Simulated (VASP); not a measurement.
Crystal: Li3Mg.

```
CELL_PARAMETERS angstrom
3.05125 0.00000 0.00000
0.00000 5.05527 0.00000
0.00000 0.00000 5.27694
ATOMIC_POSITIONS crystal
Li 0.00000 0.00000 0.99452
Li 0.50000 0.00000 0.49340
Li 0.50000 0.50000 0.83601
Mg 0.00000 0.50000 0.34273
```

| Quantity | Value |
| --- | --- |
| Program | VASP 6.6.1 |
| Task | relaxation of cell and atoms |
| Functional | LDA |
| Potentials or basis | VASP PAW LDA potentials, release 64 (Li_sv, Mg) |
| Cutoff | 750 eV |
| k mesh | 7 × 5 × 4 |
| Occupations | gaussian, width 0.1 eV |
| Spin | no spin polarisation |

At the start: pressure -1.3 GPa; volume 20.35 Å³/atom.

Task: How do energy, volume and symmetry change on relaxing?

Result: Over 27 steps the energy falls by 28.5 meV/atom and the volume is 18.83 Å³/atom (-7.4 %); space group Pmm2 (No. 25, to 0.1 Å) before and after.

Step by step:
```csv
step,energy change (eV),largest force (eV/Å),pressure (GPa),volume (Å³)
1,0.0000,0.0386,-1.32,81.40
2,-0.0164,0.0385,-0.90,79.43
3,-0.0318,0.0367,0.02,75.82
4,-0.0322,0.0370,0.23,75.10
5,-0.0357,0.0411,0.21,75.11
6,-0.0393,0.0531,0.17,75.12
7,-0.0414,0.0472,0.03,75.58
8,-0.0425,0.0487,-0.14,76.19
9,-0.0438,0.0456,-0.07,75.94
10,-0.0466,0.0433,0.14,75.21
11,-0.0467,0.0548,0.60,73.75
12,-0.0475,0.0489,0.38,74.41
13,-0.0480,0.0489,0.38,74.41
14,-0.0495,0.0488,0.39,74.40
15,-0.0526,0.0482,0.39,74.38
16,-0.0591,0.0482,0.40,74.34
17,-0.0744,0.0548,0.39,74.22
18,-0.1032,0.0497,0.43,73.84
19,0.0813,0.3342,1.06,72.61
20,-0.1044,0.0498,0.44,73.79
21,-0.1033,0.0754,0.48,73.63
22,-0.1049,0.0593,0.45,73.73
23,-0.1100,0.0293,-0.21,75.91
24,-0.1118,0.0376,0.01,75.15
25,-0.1131,0.0229,0.06,74.96
26,-0.1134,0.0149,0.11,74.81
27,-0.1140,0.0149,-0.05,75.33
```

Final structure:
```
Li Mg
1.0
     3.42652    0.00000    0.00000
     0.00000    4.70781    0.00000
     0.00000    0.00000    4.66995
Li Mg
3 1
Direct
  0.00000 0.00000 0.91132
  0.50000 0.00000 0.41106
  0.50000 0.50000 0.92241
  0.00000 0.50000 0.42188
```

Timing: the LDA cell relaxation behind this (4 atoms in its input) took 8 min (wall time) on one MPI rank of Intel Xeon 8481C. Launch command: `mpirun -np 1 vasp_std > vasp.out`. The host was shared with other jobs.
